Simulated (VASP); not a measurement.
Set up this calculation in VASP 6.6.1, as the native input.

```yaml
Task: relaxation of cell and atoms
Functional: PBE
Potentials_or_basis: VASP PAW PBE potentials, release 64 (Ti_sv, Co)
Cutoff: 600 eV
k_mesh: 20 × 20 × 20
Occupations: gaussian, width 0.1 eV
Spin: no spin polarisation
Dipole_correction: no
Further_INCAR_settings: ALGO = Fast; EDIFF = 1e-06; IBRION = 2; EDIFFG = -0.01; NSW = 100; ISIF = 3
```

The structure of TiCo lies in POSCAR:

```
TiCo
1.0
    0.0000000000      2.4260555810      2.4260555810
    2.4260555810      0.0000000000      2.4260555810
    2.4260555810      2.4260555810      0.0000000000
Ti Co
1 1
Direct
    0.0000000000      0.0000000000      0.0000000000
    0.5000000000      0.5000000000      0.5000000000
```

The cell was generated, and may not be a known phase.

The input as run:

INCAR

```
PREC     = Accurate       # precision mode
ENCUT    = 600            # plane-wave cutoff, eV
EDIFF    = 1E-6           # SCF threshold, eV
ISMEAR   = 0              # smearing method
SIGMA    = 0.1            # smearing width, eV
LREAL    = False          # projectors in reciprocal space
LASPH    = True           # aspherical terms in the spheres
NELM     = 60             # most SCF steps
ALGO     = Fast           # electronic algorithm
ISIF     = 3              # what is computed and relaxed
LWAVE    = False          # write WAVECAR
LCHARG   = False          # write CHGCAR
GGA      = PE             # functional
IBRION   = 2              # ionic algorithm
NSW      = 100            # ionic steps
EDIFFG   = -0.01          # ionic threshold
```

KPOINTS

```
regular mesh
0
Gamma
  20 20 20
```

Potentials or basis: VASP PAW PBE potentials, release 64 (Ti_sv, Co).

Command:

```console
$ cat potpaw_PBE.64/Ti_sv/POTCAR potpaw_PBE.64/Co/POTCAR > POTCAR
$ mpirun -np 1 vasp_std > vasp.out
```

It gave:

* Relaxed volume: 14.26 Å³/atom
* Relaxed cell: a = 3.429 Å, b = 3.429 Å, c = 3.429 Å, α = 60.00°, β = 60.00°, γ = 60.00°
* Space group after relaxing (to 0.1 Å): Fm-3m (No. 225)
* Energy gained by relaxing: 0.0 meV/atom
* Ionic steps: 4
* Pressure after relaxing: 0.0 GPa
* Band gap on the k mesh: zero (an odd number of electrons rules out a gap without spin polarisation)

Caveat: the run has no spin polarisation.

Run time: 16 min on 1 thread of Intel Xeon 8259CL, with other jobs on the host, peak memory 0.29 GiB.
